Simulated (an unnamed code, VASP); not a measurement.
## Os: VASP beside the unnamed code

```
Os
1.0
     2.71752    0.00000    0.00000
    -1.35876    2.35345    0.00000
     0.00000    0.00000    4.28446
Os
2
Direct
  0.33333 0.66667 0.25000
  0.66667 0.33333 0.75000
```

Alike in both runs: task single point; functional LDA; k mesh 13 × 13 × 8; occupations methfessel-paxton of order 1, width 0.01 eV; no spin polarisation.

```csv
,VASP,unnamed code
version,VASP 6.6.1,unnamed code
potentials or method,"VASP PAW LDA potentials, release 64 (Os), cutoff 520 eV","plane waves (420 eV) with PAW, scalar-relativistic"
valence electrons in the cell,16,32
```

The unnamed code gave:

```
pressure (GPa)                                                : -0.1
traceless stress, the component that is largest in VASP (GPa) : -0.78
```

Q: Estimate VASP's values.

A: Pressure (GPa): 0.9; traceless stress, the component that is largest in VASP (GPa): -0.89.

LDA's correlation is that of Perdew and Zunger in VASP and of Perdew and Wang (1992) in the unnamed code. VASP's potentials hold 16 valence electrons a cell and the unnamed code's 32, so a difference there can come from the potentials and not from the codes.

Spin-orbit coupling is off throughout.

How long it took:

|  | VASP | unnamed code |
| --- | --- | --- |
| wall time | not given | 1 s |
| run on | 1 core | 2 threads |
| processor | Intel Xeon Platinum 8259CL (Skylake/Cascade Lake) | Arm Neoverse V2 |
| launch command | `mpirun -np 1 vasp_std > vasp.out` | `dft run input.yaml --threads 2 --pin off --max-ram 5120MiB --backend cpu --events-out ev --progress --plain --runs-dir out` |

Each run was timed once on a host shared with other jobs, which can slow it. A time includes anything else that the run computed. The unnamed code was a development build.
